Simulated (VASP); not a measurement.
# Al (I4mm) in VASP: single point with PBEsol+D3(BJ)

Aim: the single point of Al with PBEsol+D3(BJ).

All numbers are computed with VASP 6.6.1; they aren't measurements. Logs are shortened: lines on timing, memory, paths and dates and some standing lists are left out, and cuts for length are marked.

### Step 1. The cell of the first run

It takes space group I4mm (No. 107, tetragonal). Conventional cell: a = 5.604 Å, b = 5.604 Å, c = 7.925 Å, α = 90.00°, β = 90.00°, γ = 90.00°. Within 3.6 Å of Al (site symmetry 4mm) lie 12 Al at 2.76 to 2.85 Å. Within 3.6 Å of Al (site symmetry m) lie 12 Al at 2.76 to 2.85 Å. Al (site symmetry 2mm) has 12 Al at 2.80 Å within 3.7 Å. Within 3.7 Å of Al (site symmetry 4mm) lie 12 Al at 2.80 Å.

### Step 2. Single point, PBEsol+D3(BJ) (atom 1 (Al) moved -0.067 Å along Cartesian [0 1 0])

INCAR reads:

```
SYSTEM = Al
ALGO = Fast
EDIFF = 1E-7
ENCUT = 520
GGA = PS
ISIF = 2
ISMEAR = 0
IVDW = 12
LASPH = .TRUE.
LCHARG = .TRUE.
LELF = .TRUE.
LREAL = .FALSE.
LVHAR = .TRUE.
LWAVE = .FALSE.
NBANDS = 22
NELM = 60
PREC = Accurate
SIGMA = 0.15
```

KPOINTS reads:

```
k-points
0
G
  14 14 14
  0 0 0
```

POSCAR reads:

```
Al
1.0
   -3.9625552280      3.9625552280      0.0000000000
   -3.9625552280      0.0000000000      3.9625552280
    0.0000000000      3.9625552280      3.9625552280
Al
8
Direct
   -0.0084162865      0.0084162865     -0.0084162865
    0.5000000000      0.0000000000      0.0000000000
    0.0000000000      0.5000000000      0.0000000000
    0.0000000000      0.0000000000      0.5000000000
    0.5000000000      0.5000000000      0.0000000000
    0.5000000000      0.0000000000      0.5000000000
    0.0000000000      0.5000000000      0.5000000000
    0.5000000000      0.5000000000      0.5000000000
```

Potentials or basis: VASP PAW PBE potentials, release 64 (Al).

Started as:

```console
$ cat potpaw_PBE.64/Al/POTCAR > POTCAR
$ mpirun -np 1 vasp_std > vasp.out
```

OUTCAR:

```text
SYSTEM = Al
   EDIFF = 1E-7
   ENCUT = 520
   GGA = PS
   ISIF = 2
   ISMEAR = 0
   IVDW = 12
   LASPH = .TRUE.
   LREAL = .FALSE.
   NELM = 60
   PREC = Accurate
 IVDW          = 12

 ion  position               nearest neighbor table
   1  0.992  0.008  0.992-   2 2.76   4 2.76   5 2.76   7 2.76   6 2.80   6 2.80   3 2.80   3 2.80
                             5 2.85   4 2.85   7 2.85   2 2.85
   2  0.500  0.000  0.000-   1 2.76   5 2.80   6 2.80   4 2.80   6 2.80   8 2.80   3 2.80   5 2.80
                             8 2.80   3 2.80   4 2.80   1 2.85
   3  0.000  0.500  0.000-   5 2.80   7 2.80   4 2.80   7 2.80   8 2.80   2 2.80   4 2.80   2 2.80
                             5 2.80   8 2.80   1 2.80   1 2.80
   4  0.000  0.000  0.500-   1 2.76   6 2.80   7 2.80   2 2.80   3 2.80   3 2.80   7 2.80   8 2.80
                             2 2.80   6 2.80   8 2.80   1 2.85
   5  0.500  0.500  0.000-   1 2.76   2 2.80   3 2.80   8 2.80   6 2.80   7 2.80   8 2.80   2 2.80
                             6 2.80   3 2.80   7 2.80   1 2.85
   6  0.500  0.000  0.500-   2 2.80   4 2.80   8 2.80   2 2.80   5 2.80   5 2.80   7 2.80   8 2.80
                             4 2.80   7 2.80   1 2.80   1 2.80
   7  0.000  0.500  0.500-   1 2.76   3 2.80   4 2.80   8 2.80   3 2.80   5 2.80   4 2.80   6 2.80
                             5 2.80   6 2.80   8 2.80   1 2.85
   8  0.500  0.500  0.500-   5 2.80   6 2.80   7 2.80   2 2.80   3 2.80   5 2.80   2 2.80   4 2.80
                             6 2.80   3 2.80   4 2.80   7 2.80

  LATTYP: Found a face centered cubic cell.
 ALAT       =     7.9251104560

  Lattice vectors:

 A1 = (  -3.9625552280,   3.9625552280,   0.0000000000)
 A2 = (  -3.9625552280,   0.0000000000,   3.9625552280)
 A3 = (   0.0000000000,   3.9625552280,   3.9625552280)

Analysis of symmetry for initial positions (statically):
=====================================================================
 Subroutine PRICEL returns:
 Original cell was already a primitive cell.

 Routine SETGRP: Setting up the symmetry group for a
 face centered cubic supercell.

 Subroutine GETGRP returns: Found  8 space group operations
 (whereof  8 operations were pure point group operations)
 out of a pool of 48 trial point group operations.

The static configuration has the point symmetry C_4v.

Analysis of symmetry for dynamics (positions and initial velocities):
=====================================================================
 Subroutine PRICEL returns:
 Original cell was already a primitive cell.

 Routine SETGRP: Setting up the symmetry group for a
 face centered cubic supercell.

 Subroutine GETGRP returns: Found  8 space group operations
 (whereof  8 operations were pure point group operations)
 out of a pool of 48 trial point group operations.

The dynamic configuration has the point symmetry C_4v.

 Subroutine INISYM returns: Found  8 space group operations
 (whereof  8 operations are pure point group operations),
 and found     1 'primitive' translations

----------------------------------------------------------------------------------------

                                     Primitive cell

  volume of cell :     124.4388

  direct lattice vectors                    reciprocal lattice vectors
    -3.962555228  3.962555228  0.000000000    -0.126181207  0.126181207 -0.126181207
    -3.962555228  0.000000000  3.962555228    -0.126181207 -0.126181207  0.126181207
     0.000000000  3.962555228  3.962555228     0.126181207  0.126181207  0.126181207

  length of vectors
     5.603899345  5.603899345  5.603899345     0.218552261  0.218552261  0.218552261

  position of ions in fractional coordinates (direct lattice)
     0.991583713  0.008416287  0.991583713
     0.500000000  0.000000000  0.000000000
     0.000000000  0.500000000  0.000000000
     0.000000000  0.000000000  0.500000000
     0.500000000  0.500000000  0.000000000
     0.500000000  0.000000000  0.500000000
     0.000000000  0.500000000  0.500000000
     0.500000000  0.500000000  0.500000000

  ion indices of the primitive-cell ions
   primitive index   ion index
                 1           1
                 2           2
                 3           3
                 4           4
                 5           5
                 6           6
                 7           7
                 8           8

----------------------------------------------------------------------------------------

 KPOINTS: k-points

Automatic generation of k-mesh.
 Grid dimensions read from file:
 generate k-points for:   14   14   14

 Generating k-lattice:

  Cartesian coordinates                     Fractional coordinates (reciprocal lattice)
    -0.009012943  0.009012943 -0.009012943     0.071428571  0.000000000  0.000000000
    -0.009012943 -0.009012943  0.009012943     0.000000000  0.071428571  0.000000000
     0.009012943  0.009012943  0.009012943     0.000000000  0.000000000  0.071428571

  Length of vectors
     0.015610876  0.015610876  0.015610876

  Shift w.r.t. Gamma in fractional coordinates (k-lattice)
     0.000000000  0.000000000  0.000000000

 Subroutine IBZKPT returns following result:
 ===========================================

 Found    244 irreducible k-points:

 Following reciprocal coordinates:
            Coordinates               Weight
  0.000000  0.000000  0.000000      1.000000
  0.071429  0.000000  0.000000      8.000000
  0.142857  0.000000  0.000000      8.000000
  0.214286  0.000000  0.000000      8.000000
  0.285714  0.000000  0.000000      8.000000
  0.357143  0.000000  0.000000      8.000000
[... 16 lines left out ...]
 -0.428571  0.071429  0.000000     16.000000
  0.071429  0.000000 -0.428571      8.000000
 [... further k-points ...]
   k-points           NKPTS =    244   k-points in BZ     NKDIM =    244   number of bands    NBANDS=     22
   number of dos      NEDOS =    301   number of ions     NIONS =      8
   total plane-waves  NPLWV =  74088
   dimension x,y,z NGX =    42 NGY =   42 NGZ =   42
   dimension x,y,z NGXF=    84 NGYF=   84 NGZF=   84
   ions per type =               8
   NGX,Y,Z   is equivalent  to a cutoff of  12.46, 12.46, 12.46 a.u.
   NGXF,Y,Z  is equivalent  to a cutoff of  24.92, 24.92, 24.92 a.u.
 SYSTEM =  Al
   PREC   = accura    normal or accurate (medium, high low for compatibility)
   ISTART =      0    job   : 0-new  1-cont  2-samecut
   ICHARG =      2    charge: 1-file 2-atom 10-const
   ISPIN  =      1    spin polarized calculation?
   LNONCOLLINEAR =      F non collinear calculations
   LSORBIT =      F    spin-orbit coupling
   LASPH  =      T    aspherical Exc in radial PAW
   ENCUT  =  520.0 eV  38.22 Ry    6.18 a.u.  10.42 10.42 10.42*2*pi/ulx,y,z
   NELM   =     60;   NELMIN=  2; NELMDL= -5     # of ELM steps
   EDIFF  = 0.1E-06   stopping-criterion for ELM
   LREAL  =      F    real-space projection
   EDIFFG = 0.1E-05   stopping-criterion for IOM
   NSW    =      0    number of steps for IOM
   IBRION =     -1    ionic relax: 0-MD 1-quasi-New 2-CG
   NFREE  =      0    steps in history (QN), initial steepest desc. (CG)
   ISIF   =      2    stress and relaxation
   ISYM   =      2    0-nonsym 1-usesym 2-fastsym
   POTIM  = 0.5000    time-step for ionic-motion
   TEBEG  =    0.0;   TEEND  =   0.0 temperature during run
   PSTRESS=    0.0 pullay stress
   NELECT =      24.0000    total number of electrons
   NUPDOWN=      -1.0000    fix difference up-down
   EMIN   =  10.00;   EMAX   =-10.00  energy-range for DOS
   EFERMI =   0.00;   METHOD = LEGACY
   ISMEAR =     0;   SIGMA  =   0.15  broadening in eV -4-tet -1-fermi 0-gaus
   EFERMI_NEDOS =   21; number of points for ismear=-14 and -15
   IALGO  =     68    algorithm
   IMIX   =      4    mixing-type and parameters
     AMIX     =   0.40;   BMIX     =  1.00
     AMIX_MAG =   1.60;   BMIX_MAG =  1.00
  volume/ion in A,a.u.               =      15.55       104.97
  Fermi-wavevector in a.u.,A,eV,Ry     =   0.945859  1.787415 12.172452  0.894650
  Thomas-Fermi vector in A             =   2.073802
   LORBIT       =      0    0 simple, 1 ext, 2 COOP (PROOUT), +10 PAW based schemes
   GGA     = PS    functional components
   LHFCALC =     F    Hartree Fock is set to
   AEXX    =    0.0000 exact exchange contribution
   IVDW    =    12    specifies the selected vdW correction
   LEPSILON=     F    determine dielectric tensor
   LRPA    =     F    only Hartree local field effects (RPA)
 non-spin polarized calculation
 RMM-DIIS sequential band-by-band and
 Gauss-broadening in eV      SIGMA  =   0.15
  energy-cutoff  :      520.00
  volume of cell :      124.44
 maximum number of plane-waves:      3383
 NGX is ok and might be reduce to    42

 number of electron      24.0000000 magnetization

 Free energy of the ion-electron system (eV)
  ---------------------------------------------------
  ext. energy  EPLUGINS =         0.00000000
  ---------------------------------------------------
  free energy    TOTEN  =       -32.68368046 eV

  energy without entropy =      -32.64606181  energy(sigma->0) =      -32.66487113

 E-fermi :   8.5808     XC(G=0): -10.4735

 val. band max:        8.5756826198   @ k =   0.4286   0.0000   0.0000
 cond. band min:       8.5808887837   @ k =   0.5000   0.2857   0.0714
 fundamental gap:      0.0052061639
 Fermi energy:         8.5808489923

 k-point     1 :       0.0000    0.0000    0.0000
  band No.  band energies     occupation
      1      -2.9669      2.00000
      2       3.7291      2.00000
      3       3.7419      2.00000
      4       3.7419      2.00000
      5       3.7445      2.00000
      6       4.1211      2.00000
[... 14 lines left out ...]
     21      14.4509      0.00000
     22      14.4523      0.00000

 k-point     2 :       0.0714    0.0000    0.0000
  band No.  band energies     occupation
      1      -2.9309      2.00000
      2       2.9799      2.00000
      3       3.5780      2.00000
      4       3.5925      2.00000
      5       3.6091      2.00000
      6       4.3217      2.00000
[... 542 lines left out ...]
 k-point    24 :       0.0714    0.0000   -0.4286
  band No.  band energies     occupation
      1      -1.4978      2.00000
      2      -0.8319      2.00000
      3       2.4329      2.00000
      4       3.0719      2.00000
      5       3.0744      2.00000
      6       3.7096      2.00000
[... 14 lines left out ...]
     21      13.0777      0.00000
     22      13.9331      0.00000

 [... further k-points ...]

------------------------ aborting loop because EDIFF is reached ----------------------------------------

 Edisp (eV)   -2.69648

 E8    (eV) :    -1.8159

  FORCE on cell =-STRESS in cart. coord.  units (eV):
  Direction    XX          YY          ZZ          XY          YZ          ZX
  --------------------------------------------------------------------------------------
  -------------------------------------------------------------------------------------
  Total       0.09761     0.10695     0.09761     0.00000    -0.00000     0.00000
  in kB       1.25674     1.37699     1.25674     0.00000    -0.00000     0.00000
  external pressure =        1.30 kB  Pullay stress =        0.00 kB

 VOLUME and BASIS-vectors are now :
 -----------------------------------------------------------------------------
  energy-cutoff  :      520.00
  volume of cell :      124.44
      direct lattice vectors                 reciprocal lattice vectors
    -3.962555228  3.962555228  0.000000000    -0.126181207  0.126181207 -0.126181207
    -3.962555228  0.000000000  3.962555228    -0.126181207 -0.126181207  0.126181207
     0.000000000  3.962555228  3.962555228     0.126181207  0.126181207  0.126181207

 POSITION                                       TOTAL-FORCE (eV/Angst)
 -----------------------------------------------------------------------------------
     -3.96256      7.85841      3.96256         0.000000      0.374134      0.000000
     -1.98128      1.98128      0.00000         0.111603     -0.100121      0.000000
     -1.98128      0.00000      1.98128         0.000000      0.019300     -0.000000
      0.00000      1.98128      1.98128         0.000000     -0.100121     -0.111603
     -3.96256      1.98128      1.98128         0.000000     -0.100121      0.111603
     -1.98128      3.96256      1.98128        -0.000000      0.019300      0.000000
     -1.98128      1.98128      3.96256        -0.111603     -0.100121      0.000000
     -3.96256      3.96256      3.96256         0.000000     -0.012252      0.000000
 -----------------------------------------------------------------------------------
    total drift:                                0.000000      0.000002     -0.000000

  FREE ENERGIE OF THE ION-ELECTRON SYSTEM (eV)
  ---------------------------------------------------
  free  energy   TOTEN  =       -35.3801576629 eV

  energy  without entropy=      -35.3425390189  energy(sigma->0) =      -35.36134834
```

It took 24 min on 1 thread of Intel Xeon 8259CL, shared host; peak memory 0.55 GiB.

What came out:

* Free energy: -35.3802 eV
* Pressure: 0.1 GPa
* Largest force: 0.374 eV/Å
* Band gap on the k mesh: zero (bands 12 and 13 overlap by 2.86 eV)
* Dispersion energy per atom: -0.337 eV

Forces in eV/Å, atoms in the order of the input:
```
Al   0.000  0.374  0.000
Al   0.112 -0.100  0.000
Al   0.000  0.019  0.000
Al   0.000 -0.100 -0.112
Al   0.000 -0.100  0.112
Al   0.000  0.019  0.000
Al  -0.112 -0.100  0.000
Al   0.000 -0.012  0.000
```

Caveat: the cell differs from its parent crystal (atom 1 (Al) moved -0.067 Å along Cartesian [0 1 0]); the PAW data sets were made with another functional, which shifts forces and pressure a little.
